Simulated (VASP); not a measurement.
Wanted: the native input for a VASP 6.6.1 run.

* Task: relaxation of cell and atoms
* Functional: PBE
* Potentials or basis: VASP PAW PBE potentials, release 64 (Zn, Cd, S)
* Cutoff: 600 eV
* k mesh: 4 × 4 × 2
* Occupations: gaussian, width 0.1 eV
* Spin: no spin polarisation
* Dipole correction: no
* Further INCAR settings: ALGO = Normal; EDIFF = 1e-06; IBRION = 2; EDIFFG = -0.04; NSW = 90; ISIF = 3

The structure of ZnCd2S3 lies in POSCAR:

```
ZnCd2S3
1.0
    4.0957506800      0.0000000000      0.0000000000
    0.0000000000      4.0957506800      0.0000000000
    0.0000000000      0.0000000000      8.4325193300
Zn Cd S
1 2 3
Direct
    0.5000000000      0.5000000000      0.5000000000
    0.0000000000      0.5000000000      0.0000000000
    0.5000000000      0.0000000000      0.0000000000
    0.0000000000      0.5000000000      0.5000000000
    0.5000000000      0.0000000000      0.5000000000
    0.0000000000      0.0000000000      0.5000000000
```

The cell was generated, and may not be a known phase.

These files were run (other wordings do the same):

INCAR

```
PREC = Accurate
ENCUT = 600
EDIFF = 1E-6
ISMEAR = 0
SIGMA = 0.1
LREAL = F
LASPH = T
NELM = 80
ALGO = Normal
ISIF = 3
LWAVE = F
LCHARG = F
GGA = PE
IBRION = 2
NSW = 90
EDIFFG = -0.04
```

KPOINTS

```
Automatic mesh
0
Gamma
  4 4 2
```

Potentials or basis: VASP PAW PBE potentials, release 64 (Zn, Cd, S).

Run with:

```console
$ cat potpaw_PBE.64/Zn/POTCAR potpaw_PBE.64/Cd/POTCAR potpaw_PBE.64/S/POTCAR > POTCAR
$ mpirun -np 1 vasp_std > vasp.out
```

Results of the run:

- Relaxed volume: 22.14 Å³/atom
- Relaxed cell: a = 4.904 Å, b = 4.904 Å, c = 5.525 Å, α = 90.00°, β = 90.00°, γ = 90.00°
- Space group after relaxing (to 0.1 Å): P4/mmm (No. 123)
- Pressure after relaxing: 0.0 GPa
- Band gap on the k mesh: zero (bands 27 and 28 overlap by 2.30 eV)

Caveat: the k points lie up to 0.57 Å⁻¹ apart in the final cell, too coarse for converged energies and pressures of a metal; a cell axis changed by over 15 % at a fixed basis, so the end point is rough.

It took 14 min on 1 thread of AMD EPYC 9R45 96-Core Processor (Zen 5) (shared host), peak memory 0.32 GiB.
